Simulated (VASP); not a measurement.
# CuO (C2/c) in VASP: a series of runs

Runs on CuO. Level: PBEsol+U. Tasks: single point.

Everything below comes from runs of VASP 6.6.1. Logs are shortened: lines on timing, memory, paths and dates and some standing lists are left out, and cuts for length are marked.

## Step 1: The cell of the first run

The structure is monoclinic, space group C2/c (No. 15). The conventional cell has a = 4.683 Å, b = 3.421 Å, c = 5.129 Å, α = 90.00°, β = 99.57°, γ = 90.00°. Cu (site symmetry -1) has 4 O at 1.95 to 1.96 Å within 2.6 Å. O (site symmetry 2) has 6 Cu at 1.95 to 2.78 Å and 6 O at 2.63 to 2.90 Å within 2.9 Å.

## Step 2: Single point, PBEsol+U, collinear spin, zero start

File INCAR:

```
SYSTEM = CuO
PREC     = Accurate       ! precision mode
ENCUT    = 600            ! plane-wave cutoff, eV
EDIFF    = 1E-6           ! SCF threshold, eV
ISMEAR   = 0              ! smearing method
SIGMA    = 0.05           ! smearing width, eV
LREAL    = .False.        ! projectors in reciprocal space
LASPH    = .True.         ! aspherical terms in the spheres
NELM     = 200            ! most SCF steps
ALGO     = Normal         ! electronic algorithm
ISIF     = 2              ! what is computed and relaxed
LWAVE    = .False.        ! write WAVECAR
LCHARG   = .True.         ! write CHGCAR
ISPIN    = 2              ! spin polarisation
MAGMOM   = 0 0 0 0        ! initial moments
LORBIT   = 11             ! projections on sites
LMAXMIX  = 4              ! l up to which the mixer works
LDAU     = .True.         ! DFT+U
LDAUTYPE = 2            
LDAUL    = 2 -1           ! shell
LDAUU    = 5.8 0          ! U, eV
LDAUJ    = 0 0          
LDAUPRINT= 1            
GGA      = PS             ! functional
LELF     = .True.         ! ELF
LVHAR    = .True.       
NBANDS   = 29             ! bands
GGA_COMPAT= .False.
```

File KPOINTS:

```
Automatic mesh
0
Gamma
  8 8 5
  0 0 0
```

File POSCAR:

```
CuO
1.0
    2.3416500000     -1.7104000000      0.0000000000
    2.3416500000      1.7104000000      0.0000000000
   -0.8525100000      0.0000000000      5.0580600000
Cu O
2 2
Direct
    0.0000000000      0.5000000000      0.0000000000
    0.5000000000      0.0000000000      0.5000000000
    0.5821000000      0.4179000000      0.2500000000
    0.4179000000      0.5821000000      0.7500000000
```

Potentials or basis: VASP PAW PBE potentials, release 64 (Cu, O).

Command:

```console
cat potpaw_PBE.64/Cu/POTCAR potpaw_PBE.64/O/POTCAR > POTCAR
mpirun -np 1 vasp_std > vasp.out
```

OUTCAR:

```text
SYSTEM = CuO
   PREC = Accurate
   ENCUT = 600
   EDIFF = 1E-6
   ISMEAR = 0
   LREAL = .False.
   LASPH = .True.
   NELM = 200
   ISIF = 2
   ISPIN = 2
   LORBIT = 11
   GGA = PS

 ion  position               nearest neighbor table
   1  0.000  0.500  0.000-   3 1.95   4 1.95   4 1.96   3 1.96
   2  0.500  0.000  0.500-   4 1.95   3 1.95   4 1.96   3 1.96
   3  0.582  0.418  0.250-   2 1.95   1 1.95   2 1.96   1 1.96
   4  0.418  0.582  0.750-   1 1.95   2 1.95   2 1.96   1 1.96

  LATTYP: Found a base centered monoclinic cell.
 ALAT       =     4.6833000000
 B/A-ratio  =     0.7304251276
 C/A-ratio  =     1.0952533450
 COS(beta)  =    -0.1662007255

  Lattice vectors:

 A1 = (   2.3416500000,  -1.7104000000,   0.0000000000)
 A2 = (   2.3416500000,   1.7104000000,   0.0000000000)
 A3 = (  -0.8525100000,   0.0000000000,   5.0580600000)

Analysis of symmetry for initial positions (statically):
=====================================================================
 Subroutine PRICEL returns:
 Original cell was already a primitive cell.

 Routine SETGRP: Setting up the symmetry group for a
 base centered monoclinic supercell.

 Subroutine GETGRP returns: Found  4 space group operations
 (whereof  2 operations were pure point group operations)
 out of a pool of  4 trial point group operations.

The static configuration has the point symmetry S_2 .
 The point group associated with its full space group is C_2h.

Analysis of symmetry for dynamics (positions and initial velocities):
=====================================================================
 Subroutine PRICEL returns:
 Original cell was already a primitive cell.

 Routine SETGRP: Setting up the symmetry group for a
 base centered monoclinic supercell.

 Subroutine GETGRP returns: Found  4 space group operations
 (whereof  2 operations were pure point group operations)
 out of a pool of  4 trial point group operations.

The dynamic configuration has the point symmetry S_2 .
 The point group associated with its full space group is C_2h.

Analysis of structural, dynamic, and magnetic symmetry:
=====================================================================
 Subroutine PRICEL returns:
 Original cell was already a primitive cell.

 Routine SETGRP: Setting up the symmetry group for a
 base centered monoclinic supercell.

 Subroutine GETGRP returns: Found  4 space group operations
 (whereof  2 operations were pure point group operations)
 out of a pool of  4 trial point group operations.

The overall configuration has the point symmetry S_2 .
 The point group associated with its full space group is C_2h.

 Subroutine INISYM returns: Found  4 space group operations
 (whereof  2 operations are pure point group operations),
 and found     1 'primitive' translations

----------------------------------------------------------------------------------------

                                     Primitive cell

  volume of cell :      40.5167

  direct lattice vectors                    reciprocal lattice vectors
     2.341650000 -1.710400000  0.000000000     0.213524651 -0.292329280  0.035988482
     2.341650000  1.710400000  0.000000000     0.213524651  0.292329280  0.035988482
    -0.852510000  0.000000000  5.058060000     0.000000000  0.000000000  0.197704258

  length of vectors
     2.899791869  2.899791869  5.129399991     0.363791637  0.363791637  0.197704258

  position of ions in fractional coordinates (direct lattice)
     0.000000000  0.500000000  0.000000000
     0.500000000  0.000000000  0.500000000
     0.582100000  0.417900000  0.250000000
     0.417900000  0.582100000  0.750000000

  ion indices of the primitive-cell ions
   primitive index   ion index
                 1           1
                 2           2
[... 103 lines left out ...]
   GGA     = PS    functional components
   LHFCALC =     F    Hartree Fock is set to
   AEXX    =    0.0000 exact exchange contribution
   IVDW    =     0    specifies the selected vdW correction
   LEPSILON=     F    determine dielectric tensor
   LRPA    =     F    only Hartree local field effects (RPA)
 spin polarized calculation
 Gauss-broadening in eV      SIGMA  =   0.05
  energy-cutoff  :      600.00
  volume of cell :       40.52
 maximum number of plane-waves:      1367
   NGX = 11   NGY = 11   NGZ = 21

atom =   1  type =  1  l = 2

 onsite density matrix

spin component  1

  0.9578 -0.0099  0.0096  0.0066 -0.0026
 -0.0099  0.9101  0.0008  0.0773 -0.0245
  0.0096  0.0008  0.9715 -0.0020 -0.0007
  0.0066  0.0773 -0.0020  0.8654  0.0312
 -0.0026 -0.0245 -0.0007  0.0312  0.9579

spin component  2

  0.9578 -0.0099  0.0096  0.0067 -0.0026
 -0.0099  0.9099  0.0008  0.0777 -0.0246
  0.0096  0.0008  0.9715 -0.0021 -0.0007
  0.0067  0.0777 -0.0021  0.8650  0.0313
 -0.0026 -0.0246 -0.0007  0.0313  0.9578

 occupancies and eigenvectors

  o =  0.7958  v =  0.0000  0.0000  0.0000  0.0000  0.0000  0.0725  0.5840 -0.0146 -0.7722  0.2393      0.0000  0.0000  0.0000  0.0000  0.0000  0.0000  0.0000  0.0000  0.0000  0.0000
  o =  0.7966  v =  0.0723  0.5841 -0.0145 -0.7721  0.2393  0.0000  0.0000  0.0000  0.0000  0.0000      0.0000  0.0000  0.0000  0.0000  0.0000  0.0000  0.0000  0.0000  0.0000  0.0000
  o =  0.9530  v =  0.0000  0.0000  0.0000  0.0000  0.0000  0.8717  0.1258 -0.4392  0.1702 -0.0489      0.0000  0.0000  0.0000  0.0000  0.0000  0.0000  0.0000  0.0000  0.0000  0.0000
  o =  0.9530  v =  0.8718  0.1258 -0.4392  0.1700 -0.0488  0.0000  0.0000  0.0000  0.0000  0.0000      0.0000  0.0000  0.0000  0.0000  0.0000  0.0000  0.0000  0.0000  0.0000  0.0000
  o =  0.9667  v =  0.0000  0.0000  0.0000  0.0000  0.0000 -0.0174 -0.3356 -0.2348 -0.4895 -0.7696      0.0000  0.0000  0.0000  0.0000  0.0000  0.0000  0.0000  0.0000  0.0000  0.0000
  o =  0.9667  v = -0.0176 -0.3342 -0.2343 -0.4890 -0.7707  0.0000  0.0000  0.0000  0.0000  0.0000      0.0000  0.0000  0.0000  0.0000  0.0000  0.0000  0.0000  0.0000  0.0000  0.0000
  o =  0.9691  v =  0.0000  0.0000  0.0000  0.0000  0.0000 -0.0836  0.6978  0.2286  0.3343 -0.5848      0.0000  0.0000  0.0000  0.0000  0.0000  0.0000  0.0000  0.0000  0.0000  0.0000
  o =  0.9692  v = -0.0836  0.6985  0.2287  0.3355 -0.5833  0.0000  0.0000  0.0000  0.0000  0.0000      0.0000  0.0000  0.0000  0.0000  0.0000  0.0000  0.0000  0.0000  0.0000  0.0000
  o =  0.9772  v =  0.0000  0.0000  0.0000  0.0000  0.0000 -0.4770  0.2086 -0.8364  0.1529  0.0777      0.0000  0.0000  0.0000  0.0000  0.0000  0.0000  0.0000  0.0000  0.0000  0.0000
  o =  0.9772  v = -0.4770  0.2084 -0.8364  0.1529  0.0779  0.0000  0.0000  0.0000  0.0000  0.0000      0.0000  0.0000  0.0000  0.0000  0.0000  0.0000  0.0000  0.0000  0.0000  0.0000

atom =   2  type =  1  l = 2

 onsite density matrix

spin component  1

  0.9578 -0.0099 -0.0096 -0.0066  0.0026
 -0.0099  0.9101 -0.0008 -0.0773  0.0245
 -0.0096 -0.0008  0.9715 -0.0020 -0.0007
 -0.0066 -0.0773 -0.0020  0.8654  0.0312
  0.0026  0.0245 -0.0007  0.0312  0.9579

spin component  2

  0.9578 -0.0099 -0.0096 -0.0067  0.0026
 -0.0099  0.9099 -0.0008 -0.0777  0.0246
 -0.0096 -0.0008  0.9715 -0.0021 -0.0007
 -0.0067 -0.0777 -0.0021  0.8650  0.0313
  0.0026  0.0246 -0.0007  0.0313  0.9578

 occupancies and eigenvectors

  o =  0.7958  v =  0.0000  0.0000  0.0000  0.0000  0.0000 -0.0725 -0.5840 -0.0146 -0.7722  0.2393      0.0000  0.0000  0.0000  0.0000  0.0000  0.0000  0.0000  0.0000  0.0000  0.0000
  o =  0.7966  v = -0.0723 -0.5841 -0.0145 -0.7721  0.2393  0.0000  0.0000  0.0000  0.0000  0.0000      0.0000  0.0000  0.0000  0.0000  0.0000  0.0000  0.0000  0.0000  0.0000  0.0000
  o =  0.9530  v =  0.0000  0.0000  0.0000  0.0000  0.0000  0.8717  0.1258  0.4392 -0.1702  0.0489      0.0000  0.0000  0.0000  0.0000  0.0000  0.0000  0.0000  0.0000  0.0000  0.0000
  o =  0.9530  v =  0.8718  0.1258  0.4392 -0.1700  0.0488  0.0000  0.0000  0.0000  0.0000  0.0000      0.0000  0.0000  0.0000  0.0000  0.0000  0.0000  0.0000  0.0000  0.0000  0.0000
  o =  0.9667  v =  0.0000  0.0000  0.0000  0.0000  0.0000  0.0174  0.3356 -0.2348 -0.4895 -0.7696      0.0000  0.0000  0.0000  0.0000  0.0000  0.0000  0.0000  0.0000  0.0000  0.0000
  o =  0.9667  v =  0.0176  0.3342 -0.2343 -0.4890 -0.7707  0.0000  0.0000  0.0000  0.0000  0.0000      0.0000  0.0000  0.0000  0.0000  0.0000  0.0000  0.0000  0.0000  0.0000  0.0000
  o =  0.9691  v =  0.0000  0.0000  0.0000  0.0000  0.0000  0.0836 -0.6978  0.2286  0.3343 -0.5848      0.0000  0.0000  0.0000  0.0000  0.0000  0.0000  0.0000  0.0000  0.0000  0.0000
  o =  0.9692  v =  0.0836 -0.6985  0.2287  0.3355 -0.5833  0.0000  0.0000  0.0000  0.0000  0.0000      0.0000  0.0000  0.0000  0.0000  0.0000  0.0000  0.0000  0.0000  0.0000  0.0000
  o =  0.9772  v =  0.0000  0.0000  0.0000  0.0000  0.0000 -0.4770  0.2086  0.8364 -0.1529 -0.0777      0.0000  0.0000  0.0000  0.0000  0.0000  0.0000  0.0000  0.0000  0.0000  0.0000
  o =  0.9772  v = -0.4770  0.2084  0.8364 -0.1529 -0.0779  0.0000  0.0000  0.0000  0.0000  0.0000      0.0000  0.0000  0.0000  0.0000  0.0000  0.0000  0.0000  0.0000  0.0000  0.0000

 number of electron      33.9999982 magnetization       0.0020474

 Free energy of the ion-electron system (eV)
  ---------------------------------------------------
  ext. energy  EPLUGINS =         0.00000000
  ---------------------------------------------------
  free energy    TOTEN  =       -17.56861822 eV

  energy without entropy =      -17.56651816  energy(sigma->0) =      -17.56756819

 E-fermi :   4.9711     XC(G=0): -12.1165

 val. band max:        4.9676649339   @ k =   0.3750   0.0000   0.0000
 cond. band min:       4.9902895738   @ k =  -0.3750   0.3750   0.4000
 fundamental gap:      0.0226246400
 Fermi energy:         4.9710907599

 spin component 1

 k-point     1 :       0.0000    0.0000    0.0000
  band No.  band energies     occupation
      1     -14.5064      1.00000
      2     -13.1423      1.00000
      3      -3.1247      1.00000
      4      -0.7505      1.00000
      5      -0.4681      1.00000
      6       0.5909      1.00000
[... 1529 lines left out ...]
     28      25.0975      0.00000
     29      26.5101      0.00000

 [... further k-points ...]

------------------------ aborting loop because EDIFF is reached ----------------------------------------

  FORCE on cell =-STRESS in cart. coord.  units (eV):
  Direction    XX          YY          ZZ          XY          YZ          ZX
  --------------------------------------------------------------------------------------
  -------------------------------------------------------------------------------------
  Total       -1.7635297     -1.1046990     -2.3250424      0.0000000      0.0000000      0.0515950
  in kB      -69.7364306    -43.6838489    -91.9407038      0.0000000      0.0000000      2.0402538
  external PRESSURE =     -68.4536611 kB  Pullay stress =       0.0000000 kB

 VOLUME and BASIS-vectors are now :
 -----------------------------------------------------------------------------
  energy-cutoff  :      600.00
  volume of cell :       40.52
      direct lattice vectors                 reciprocal lattice vectors
     2.341650000 -1.710400000  0.000000000     0.213524651 -0.292329280  0.035988482
     2.341650000  1.710400000  0.000000000     0.213524651  0.292329280  0.035988482
    -0.852510000  0.000000000  5.058060000     0.000000000  0.000000000  0.197704258

 POSITION                                       TOTAL-FORCE (eV/Angst)
 -----------------------------------------------------------------------------------
      1.17083      0.85520      0.00000         0.000000     -0.000000      0.000000
      0.74457     -0.85520      2.52903         0.000000     -0.000000      0.000000
      2.12852     -0.28085      1.26452        -0.000000      0.288806      0.000000
      1.70227      0.28085      3.79354         0.000000     -0.288806     -0.000000
 -----------------------------------------------------------------------------------
    total drift:                               -0.000000      0.000000     -0.000000

  FREE ENERGIE OF THE ION-ELECTRON SYSTEM (eV)
  ---------------------------------------------------
  free  energy   TOTEN  =       -17.5686182241 eV

  energy  without entropy=      -17.5665181566  energy(sigma->0) =      -17.56756819

 total charge

# of ion       s       p       d       tot
------------------------------------------
    1        0.363   0.378   9.301  10.042
    2        0.363   0.378   9.301  10.042
    3        1.567   3.345   0.000   4.913
    4        1.567   3.345   0.000   4.913
--------------------------------------------------
tot          3.861   7.445  18.602  29.909

 magnetization (x)

# of ion       s       p       d       tot
------------------------------------------
    1       -0.000   0.000   0.001   0.001
    2       -0.000   0.000   0.001   0.001
    3        0.000   0.000   0.000   0.000
    4        0.000   0.000   0.000   0.000
--------------------------------------------------
tot          0.000   0.001   0.002   0.003
```

It took 3.9 min on 1 thread of Oxide Virtual Turin-like, shared host; peak memory 0.28 GiB.

What came out:

```
Free energy                                           : -17.5686 eV
Pressure                                              : -6.8 GPa
Largest force                                         : 0.289 eV/Å
Band gap on the k mesh                                : zero (filled and empty bands overlap)
Net moment                                            : 0.00 μB per cell
Valence electrons inside the program's atomic spheres : Cu 10.04; O 4.91
```

Forces in eV/Å, atoms in the order of the input:
```
Cu   0.000  0.000  0.000
Cu   0.000  0.000  0.000
O    0.000  0.289  0.000
O    0.000 -0.289  0.000
```

Stress tensor (GPa, compression positive):
```
-6.97  0.00  0.20
 0.00 -4.37  0.00
 0.20  0.00 -9.19
```

Levels at points of the mesh, in eV from the Fermi level:
Spin up:
```tsv
k point	band 15	band 16	band 17	band 18	band 19	band 20
(0.00, 0.00, 0.00)	-2.60	-2.26	0.23	0.97	1.95	6.52
(0.50, 0.00, 0.00)	-2.22	-1.81	0.06	0.32	5.40	6.85
(0.50, 0.50, 0.00)	-2.09	-2.07	-1.01	1.13	3.91	7.56
```
Spin down:
| k point | band 13 | band 14 | band 15 | band 16 | band 17 | band 18 | band 19 | band 20 | band 21 | band 22 |
| --- | --- | --- | --- | --- | --- | --- | --- | --- | --- | --- |
| (0.00, 0.00, 0.00) | -2.70 | -2.68 | -2.60 | -2.26 | 0.23 | 0.98 | 1.95 | 6.52 | 8.47 | 13.93 |
| (0.50, 0.00, 0.00) | -3.14 | -2.46 | -2.22 | -1.81 | 0.07 | 0.33 | 5.40 | 6.85 | 7.33 | 11.48 |
| (0.50, 0.50, 0.00) | -3.39 | -3.29 | -2.09 | -2.07 | -1.01 | 1.14 | 3.91 | 7.56 | 9.14 | 10.45 |

Eigenvalues of the final occupation matrices:
```tsv
site	spin	trace	eigenvalues
site 1 d	1	4.66	0.80 0.95 0.97 0.97 0.98
site 1 d	2	4.66	0.80 0.95 0.97 0.97 0.98
site 2 d	1	4.66	0.80 0.95 0.97 0.97 0.98
site 2 d	2	4.66	0.80 0.95 0.97 0.97 0.98
```

Caveat: the cell stands under tension; the PAW data sets were made with another functional, which shifts forces and pressure a little.

## Step 3: Single point, PBEsol+U, collinear spin

File INCAR:

```
PREC     = Accurate       # precision mode
ENCUT    = 600            # plane-wave cutoff, eV
EDIFF    = 1E-6           # SCF threshold, eV
ISMEAR   = 0              # smearing method
SIGMA    = 0.05           # smearing width, eV
LREAL    = F              # projectors in reciprocal space
LASPH    = T              # aspherical terms in the spheres
NELM     = 200            # most SCF steps
ALGO     = Normal         # electronic algorithm
ISIF     = 2              # what is computed and relaxed
LWAVE    = F              # write WAVECAR
LCHARG   = F              # write CHGCAR
ISPIN    = 2              # spin polarisation
MAGMOM   = 0.2 0.2 0 0    # initial moments
LORBIT   = 11             # projections on sites
LMAXMIX  = 4              # l up to which the mixer works
LDAU     = T              # DFT+U
LDAUTYPE = 2            
LDAUL    = 2 -1           # shell
LDAUU    = 5.8 0          # U, eV
LDAUJ    = 0 0          
LDAUPRINT= 1            
GGA      = PS             # functional
NBANDS   = 29             # bands
GGA_COMPAT= F
```

File KPOINTS:

```
regular mesh
0
Gamma
  8 8 5
```

POSCAR is that of step 2.

Potentials or basis: VASP PAW PBE potentials, release 64 (Cu, O).

Command:

```console
cat potpaw_PBE.64/Cu/POTCAR potpaw_PBE.64/O/POTCAR > POTCAR
mpirun -np 1 vasp_std > vasp.out
```

Wall time 6.1 min (1 thread of Oxide Virtual Turin-like, shared host); peak memory 0.27 GiB.

It converged, with:

```
Free energy                                           : -17.5686 eV
Pressure                                              : -6.6 GPa
Largest force                                         : 0.289 eV/Å
Band gap on the k mesh                                : zero (filled and empty bands overlap)
Net moment                                            : 0.00 μB per cell
Valence electrons inside the program's atomic spheres : Cu 10.04; O 4.91
```

Forces in eV/Å, atoms in the order of the input:
```
Cu   0.000  0.000  0.000
Cu   0.000  0.000  0.000
O    0.000  0.289  0.000
O    0.000 -0.289  0.000
```

Stress tensor (GPa, compression positive):
```
-6.71  0.00  0.21
 0.00 -4.10  0.00
 0.21  0.00 -8.93
```

Levels at points of the mesh, in eV from the Fermi level:
Spin up:
| k point | band 13 | band 14 | band 15 | band 16 | band 17 | band 18 | band 19 | band 20 | band 21 | band 22 |
| --- | --- | --- | --- | --- | --- | --- | --- | --- | --- | --- |
| (0.00, 0.00, 0.00) | -2.70 | -2.68 | -2.60 | -2.26 | 0.23 | 0.98 | 1.95 | 6.52 | 8.47 | 13.93 |
| (0.50, 0.00, 0.00) | -3.14 | -2.46 | -2.22 | -1.81 | 0.07 | 0.33 | 5.40 | 6.85 | 7.33 | 11.48 |
| (0.50, 0.50, 0.00) | -3.40 | -3.29 | -2.09 | -2.07 | -1.01 | 1.13 | 3.91 | 7.56 | 9.14 | 10.45 |
Spin down:
| k point | band 14 | band 15 | band 16 | band 17 | band 18 | band 19 | band 20 | band 21 |
| --- | --- | --- | --- | --- | --- | --- | --- | --- |
| (0.00, 0.00, 0.00) | -2.68 | -2.60 | -2.26 | 0.23 | 0.98 | 1.95 | 6.52 | 8.47 |
| (0.50, 0.00, 0.00) | -2.46 | -2.23 | -1.81 | 0.06 | 0.33 | 5.40 | 6.85 | 7.33 |
| (0.50, 0.50, 0.00) | -3.29 | -2.09 | -2.07 | -1.01 | 1.13 | 3.91 | 7.56 | 9.14 |

Eigenvalues of the final occupation matrices:
```csv
site,spin,trace,eigenvalues
site 1 d,1,4.66,0.80 0.95 0.97 0.97 0.98
site 1 d,2,4.66,0.80 0.95 0.97 0.97 0.98
site 2 d,1,4.66,0.80 0.95 0.97 0.97 0.98
site 2 d,2,4.66,0.80 0.95 0.97 0.97 0.98
```

Caveat: the cell stands under tension; the PAW data sets were made with another functional, which shifts forces and pressure a little.

The gap in the log of VASP goes by the Fermi energy; the results here count the filled bands.